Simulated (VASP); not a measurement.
Write the native input for VASP 6.6.1 that does the following.

| Item | Value |
| --- | --- |
| Task | single point |
| Functional | PBE |
| Potentials or basis | VASP PAW PBE potentials, release 64 (Cd, Hg, O) |
| Cutoff | 600 eV |
| k mesh | 6 × 6 × 2 |
| Occupations | gaussian, width 0.1 eV |
| Spin | no spin polarisation |
| Dipole correction | no |
| Further INCAR settings | ALGO = Normal; EDIFF = 1e-06; NBANDS = 56 |

The structure of Cd2Hg3O5 lies in POSCAR:

```
Cd2Hg3O5
1.0
    5.6722653430     -1.7061178357     -0.3472038701
    5.6722653430      1.7061178357     -0.3472038701
   -3.5859101570      0.0000000000      7.6444190595
Cd Hg O
2 3 5
Direct
   -0.0861423082      0.2839436026      0.4024674644
    0.7160563974      0.0861423082      0.5975325356
    0.1121304908      0.4822484357      0.2024410822
    0.3151201759      0.6848798241      0.0000000000
    0.5177515643      0.8878695092      0.7975589178
    0.7196981698      0.0893242053      0.1074889914
    0.9106757947      0.2803018302      0.8925110086
    0.1141936746      0.4847820964      0.6872696326
    0.3152980872      0.6847019128      0.5000000000
    0.5152179036      0.8858063254      0.3127303674
```

The input as run:

INCAR

```
  PREC = Accurate
  ENCUT = 600
  EDIFF = 1E-6
  ISMEAR = 0
  SIGMA = 0.1
  LREAL = False
  LASPH = True
  NELM = 120
  ALGO = Normal
  ISIF = 2
  LWAVE = False
  LCHARG = False
  GGA = PE
  NBANDS = 56
  GGA_COMPAT = False
```

KPOINTS

```
regular mesh
0
Gamma
  6 6 2
```

Potentials or basis: VASP PAW PBE potentials, release 64 (Cd, Hg, O).

Launch:

```bash
$ cat potpaw_PBE.64/Cd/POTCAR potpaw_PBE.64/Hg/POTCAR potpaw_PBE.64/O/POTCAR > POTCAR
$ mpirun -np 1 vasp_std > vasp.out
```

Results of the run:

```json
{"Pressure": "1.0 GPa", "Largest force": "0.015 eV/Å", "Band gap on the k mesh": "zero (bands 45 and 46 overlap by 0.22 eV)"}
```

Caveat: the k points lie up to 0.37 Å⁻¹ apart; semilocal functionals underestimate gaps, and a narrow one can read as zero; spin-orbit coupling is left out, which moves the levels of the heavy elements.

It took 5.4 min on 1 thread of Oxide Virtual Turin-like Processor (shared host), peak memory 0.49 GiB.
